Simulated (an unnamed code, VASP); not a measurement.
## Two plane-wave programs on Fe

```
Fe
1.0
    -1.34982    1.34982    1.34982
     1.34982   -1.34982    1.34982
     1.34982    1.34982   -1.34982
Fe
1
Direct
  0.00000 0.00000 0.00000
```

Alike in both runs: task single point; functional LDA; k mesh 16 × 16 × 16; occupations gaussian, width 0.1 eV; no spin polarisation.

```csv
,VASP,unnamed code
version,VASP 6.6.1,unnamed code
potentials or method,"VASP PAW LDA potentials, release 64 (Fe), cutoff 600 eV","plane waves (420 eV) with PAW, scalar-relativistic"
valence electrons in the cell,8,16
```

VASP gave:

```
pressure (GPa) : -1.3
```

Which values does the unnamed code return?

Pressure (GPa): -0.9.

LDA's correlation is that of Perdew and Zunger in VASP and of Perdew and Wang (1992) in the unnamed code. VASP's potentials hold 8 valence electrons a cell and the unnamed code's 16, so a difference there can come from the potentials and not from the codes.

How long it took:

|  | VASP | unnamed code |
| --- | --- | --- |
| wall time | not given | 0.67 s |
| run on | 1 core | 2 threads |
| processor | Intel Xeon 6975P-C (Granite Rapids) | Arm Neoverse V2 |
| launch command | `mpirun -np 1 vasp_std > vasp.out` | `dft run input.yaml --threads 2 --pin off --max-ram 5120MiB --backend cpu --events-out ev --progress --plain --runs-dir out` |

Each time is that of a single run on a shared host, so it is rough. A run may also have computed things that aren't shown. The unnamed code was a development build. These times show the scale of the cost.
